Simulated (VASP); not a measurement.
A run of VASP 6.6.1 is set up as follows.

Contents of INCAR:

```
PREC = Accurate
ENCUT = 520
EDIFF = 1E-6
ISMEAR = -1
SIGMA = 0.069
LREAL = Auto
LASPH = True
NELM = 80
ALGO = Normal
ISIF = 2
LWAVE = False
LCHARG = True
GGA = PS
LELF = True
LVHAR = True
NBANDS = 66
```

The input KPOINTS:

```
regular mesh
0
Gamma
  2 2 2
```

Contents of POSCAR:

```
BP
1.0
    5.4161052877      0.0000000000      0.0000000000
    0.0000000000      5.4161052877      0.0000000000
    0.0000000000      0.0000000000      8.1241579315
B P
12 12
Direct
   -0.1520430192      0.0066586593      0.0285441275
   -0.0075857093      0.0003011389      0.3860295463
   -0.0282448350     -0.0758220120      0.6975111818
    0.0479361065      0.5136177848      0.0245581144
   -0.0031144151      0.6322892223      0.3854853668
   -0.0187293257      0.4893163739      0.5736967498
    0.3651834473     -0.0146069908     -0.0095187711
    0.4772715563     -0.0825779737      0.3254172337
    0.4606097680      0.1532527445      0.6481066769
    0.5425513065      0.4128250618     -0.0477281465
    0.4745760770      0.4615770682      0.3223600553
    0.5463082497      0.5804528961      0.7372577011
    0.2880867186      0.2753792478      0.1659412596
    0.2783978375      0.2063696957      0.4705647074
    0.2590839589      0.2181757808      0.8362156493
    0.1952384497      0.8113215616      0.1217131681
    0.2573555952      0.7342060002      0.5136126150
    0.2381406807      0.6890929555      0.8180723536
    0.7769941270      0.2500156345      0.2031026494
    0.7343684786      0.2675701308      0.4695287847
    0.7712826428      0.2248887227      0.8413508277
    0.7652696504      0.7593685465      0.1665365213
    0.7463241177      0.7794501354      0.5145399727
    0.7925122892      0.7571891206      0.8537910093
```

Potentials or basis: VASP PAW PBE potentials, release 64 (B, P).

Command:

```console
$ cat potpaw_PBE.64/B/POTCAR potpaw_PBE.64/P/POTCAR > POTCAR
$ mpirun -np 1 vasp_std > vasp.out
```

Task: Predict the pressure.

Result: 15.5 GPa.

Task: What does it give for the band gap on the k mesh?

Result: Zero (band 48 reaches 10.70 eV, above the bottom of band 49 at 9.16 eV).

Task: Estimate the largest force.

Result: 4.618 eV/Å.

Stress tensor (GPa, compression positive):
```
13.83  2.85 -6.42
 2.85  7.75 -4.83
-6.42 -4.83 24.78
```

Caveat: the k points lie up to 0.58 Å⁻¹ apart; the PAW data sets were made with another functional, which shifts forces and pressure a little.

Run time: the PBEsol single point behind this (24 atoms in its input) took 83 s on one MPI rank of Intel Xeon 6975P-C (Granite Rapids). The host was shared with other jobs, which can slow a run.
